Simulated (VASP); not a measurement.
Set up this calculation in VASP 6.6.1, as the native input.

| Property | Result |
| --- | --- |
| Task | relaxation of cell and atoms |
| Functional | PBE |
| Potentials or basis | VASP PAW PBE potentials, release 64 (Ho_3, O), 4f in core |
| Cutoff | 600 eV |
| k mesh | 3 × 3 × 4 |
| Occupations | gaussian, width 0.2 eV |
| Spin | no spin polarisation |
| Dipole correction | no |
| Further INCAR settings | ALGO = Normal; EDIFF = 1e-07; IBRION = 2; EDIFFG = -0.08; NSW = 36; ISIF = 3 |

The structure of Ho2O lies in POSCAR:

```
Ho2O
1.0
    5.5455695100      0.0000000000      0.0000000000
    0.0000000000      5.5455695100      0.0000000000
    0.0000000000      0.0000000000      4.4361171200
Ho O
4 2
Direct
    0.8156068100      0.1843931900      0.0000000000
    0.1843931900      0.8156068100      0.0000000000
    0.3156068100      0.3156068100      0.5000000000
    0.6843931900      0.6843931900      0.5000000000
    0.0000000000      0.0000000000      0.5000000000
    0.5000000000      0.5000000000      0.0000000000
```

The cell was generated, and may not be a known phase.

One way to write it, as run:

INCAR

```
SYSTEM = Ho2O
PREC = Accurate ; ENCUT = 600
EDIFF = 1E-7 ; ISMEAR = 0
SIGMA = 0.2 ; LREAL = .FALSE.
LASPH = .TRUE. ; NELM = 200
ALGO = Normal ; ISIF = 3
LWAVE = .FALSE. ; LCHARG = .FALSE.
GGA = PE ; IBRION = 2
NSW = 36 ; EDIFFG = -0.08
GGA_COMPAT = .FALSE. ; NELMIN = 4
LMAXMIX = 6
```

KPOINTS

```
regular mesh
0
G
  3 3 4
  0 0 0
```

Potentials or basis: VASP PAW PBE potentials, release 64 (Ho_3, O), 4f in core.

Run with:

```bash
$ cat potpaw_PBE.64/Ho_3/POTCAR potpaw_PBE.64/O/POTCAR > POTCAR
$ mpirun -np 1 vasp_std > vasp.out
```

It gave:

```json
{
 "Relaxed volume": "19.54 Å³/atom",
 "Relaxed cell": "a = 5.770 Å, b = 5.770 Å, c = 3.522 Å, α = 90.00°, β = 90.00°, γ = 90.00°",
 "Space group after relaxing (to 0.1 Å)": "P4_2/mnm (No. 136)",
 "Energy gained by relaxing": "587.2 meV/atom",
 "Ionic steps": "6",
 "Pressure after relaxing": "0.0 GPa",
 "Largest force after relaxing": "0.076 eV/Å",
 "Band gap on the k mesh": "zero (bands 24 and 25 overlap by 0.45 eV)"
}
```

Caveat: the k points lie up to 0.45 Å⁻¹ apart in the final cell; a cell axis changed by over 15 % at a fixed basis, so the end point is rough; spin-orbit coupling is left out, which moves the levels of the heavy elements; the 4f electrons are frozen in the core, so they carry no moment and show no levels; the run has no spin polarisation; the relaxation stopped at a loose force limit of 0.08 eV/Å, so its end isn't a converged minimum.

It took 2.4 min on 1 thread of Intel(R) Xeon(R) 6975P-C (Granite Rapids), with other jobs on the host, peak memory 0.31 GiB.
